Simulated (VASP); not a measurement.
Input of a VASP 6.6.1 run:

POSCAR

```
MgO
1.0
    3.2882171868      0.0000000001      0.0000000000
   -1.6441085934      2.8476796169      0.0000000000
    0.0000000000      0.0000000000      5.0343664111
Mg O
2 2
Direct
    0.3333333333      0.6666666667     -0.0098385153
    0.6666666667      0.3333333333      0.4901614847
    0.3333333333      0.6666666667      0.3848385153
    0.6666666667      0.3333333333      0.8848385153
```

INCAR.step1

```
SYSTEM = MgO
PREC = Accurate ; ENCUT = 520
ISMEAR = 0 ; SIGMA = 0.01
LREAL = .FALSE. ; LASPH = .TRUE.
NELM = 80 ; NBANDS = 16
GGA = PE ; ALGO = Normal
EDIFF = 1E-4 ; LWAVE = .TRUE.
LCHARG = .FALSE.
```

The input INCAR.step2:

```
SYSTEM = MgO
PREC = Accurate ; ENCUT = 520
EDIFF = 1E-6 ; ISMEAR = 0
SIGMA = 0.01 ; LREAL = .FALSE.
LASPH = .TRUE. ; NELM = 80
ALGO = Normal ; ISIF = 2
LWAVE = .FALSE. ; LCHARG = .FALSE.
METAGGA = R2SCAN ; LMIXTAU = .TRUE.
NBANDS = 16 ; ISTART = 1
```

The input KPOINTS:

```
Automatic mesh
0
G
  12 12 6
  0 0 0
```

Potentials or basis: VASP PAW PBE potentials, release 64 (Mg, O).

The run is started by

```bash
$ cat potpaw_PBE.64/Mg/POTCAR potpaw_PBE.64/O/POTCAR > POTCAR
$ cp INCAR.step1 INCAR
$ mpirun -np 1 vasp_std > vasp.out
$ cp INCAR.step2 INCAR
$ mpirun -np 1 vasp_std > vasp.out
```

What does it give for the band gap on the k mesh?

4.21 eV.

Predict the pressure.

-0.5 GPa.

Forces in eV/Å, atoms in the order of the input:
```
Mg   0.000  0.000  0.002
Mg   0.000  0.000  0.002
O    0.000  0.000 -0.002
O    0.000  0.000 -0.002
```

Caveat: the structure was generated, so it needn't be the stable form of MgO; the PAW data sets were made with another functional, which shifts forces and pressure a little. A k mesh can miss the band edges.

The r2SCAN single point behind this (4 atoms in its input) took 98 s of wall time on one MPI rank of Intel Xeon Platinum 8375C (Ice Lake). The host was shared, so the time is rough.
